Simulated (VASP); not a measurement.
A run of VASP 6.6.1 is set up as follows.

INCAR

```
PREC     = Accurate       # precision mode
ENCUT    = 520            # plane-wave cutoff, eV
EDIFF    = 1E-7           # SCF threshold, eV
ISMEAR   = 1              # smearing method
SIGMA    = 0.1            # smearing width, eV
LREAL    = False          # projectors in reciprocal space
LASPH    = True           # aspherical terms in the spheres
NELM     = 60             # most SCF steps
ALGO     = Normal         # electronic algorithm
ISIF     = 2              # what is computed and relaxed
LWAVE    = False          # write WAVECAR
LCHARG   = False          # write CHGCAR
GGA      = PS             # functional
NBANDS   = 14             # bands
```

The input KPOINTS:

```
regular mesh
0
Gamma
  7 7 7
```

Contents of POSCAR:

```
ZrH2
1.0
   -0.0091000000      2.3863200000      2.4276100000
    2.3379500000      0.0316300000      2.3868800000
    2.3822100000      2.3898500000     -0.0126300000
Zr H
1 2
Direct
    0.0111300000      0.9968200000      0.9853300000
    0.7571800000      0.7451600000      0.7542700000
    0.2512000000      0.2591500000      0.2347700000
```

Potentials or basis: VASP PAW PBE potentials, release 64 (Zr_sv, H).

The run is started by

```bash
$ cat potpaw_PBE.64/Zr_sv/POTCAR potpaw_PBE.64/H/POTCAR > POTCAR
$ mpirun -np 1 vasp_std > vasp.out
```

Estimate the largest force.

0.350 eV/Å.

Predict the pressure.

0.0 GPa.

Predict the band gap on the k mesh.

zero (bands 7 and 8 overlap by 0.44 eV).

Stress tensor (GPa, compression positive):
```
-0.34 -0.60  1.99
-0.60 -0.26 -0.22
 1.99 -0.22  0.61
```

Caveat: the PAW data sets were made with another functional, which shifts forces and pressure a little.

Cost: the PBEsol single point behind this (3 atoms in its input) took 53 s of wall time on one MPI rank of Intel Xeon Platinum 8488C (Sapphire Rapids). The host was shared, so the time is rough.
